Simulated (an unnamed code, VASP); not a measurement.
## Two plane-wave programs on La2S

```
CELL_PARAMETERS angstrom
-2.47315 2.47315 3.48679
2.47315 -2.47315 3.48679
2.47315 2.47315 -3.48679
ATOMIC_POSITIONS crystal
La 0.75000 0.25000 0.50000
La 0.25000 0.75000 0.50000
S 0.50000 0.50000 0.00000
```

Change from the starting cell: species swapped into the Al2Cu type (I4/mmm, No. 139).

Alike in both runs: functional PBE; k mesh 14 × 14 × 14; occupations gaussian, width 0.1 eV; no spin polarisation.

The unnamed code relaxed the structure, and its values are those at the end. VASP's run is a single point on that final structure, the one shown.

|  | VASP | unnamed code |
| --- | --- | --- |
| version | VASP 6.6.1 | unnamed code |
| potentials or method | VASP PAW PBE potentials, release 64 (La, S) | scalar-relativistic, plane waves, PAW |
| plane-wave cutoff (eV) | 520 | 420 |
| valence electrons in the cell | 28 | 28 |

```csv
,VASP,unnamed code,unnamed code less VASP
gap on the k mesh at the Fermi level (eV),none,none,-
pressure (GPa),-0.1,0.0,+0.08
```

A gap of «none» marks a metal or a gap that the smearing closes.

Neither program's run includes spin-orbit coupling.

Time and hardware:

|  | unnamed code | VASP |
| --- | --- | --- |
| wall time | 150 s | not given |
| run on | 1 thread | 1 core |
| processor | Arm Neoverse V1 | Intel Xeon 6975P-C (Granite Rapids) |
| launch command | `dft run input.yaml --threads 1 --pin off --max-ram 2560MiB --backend cpu --events-out ev --progress --plain --runs-dir out` | `mpirun -np 1 vasp_std > vasp.out` |

Each run was timed once on a host shared with other jobs, which can slow it. The unnamed code's time covers its whole relaxation, of 5 steps. The unnamed code was a development build.
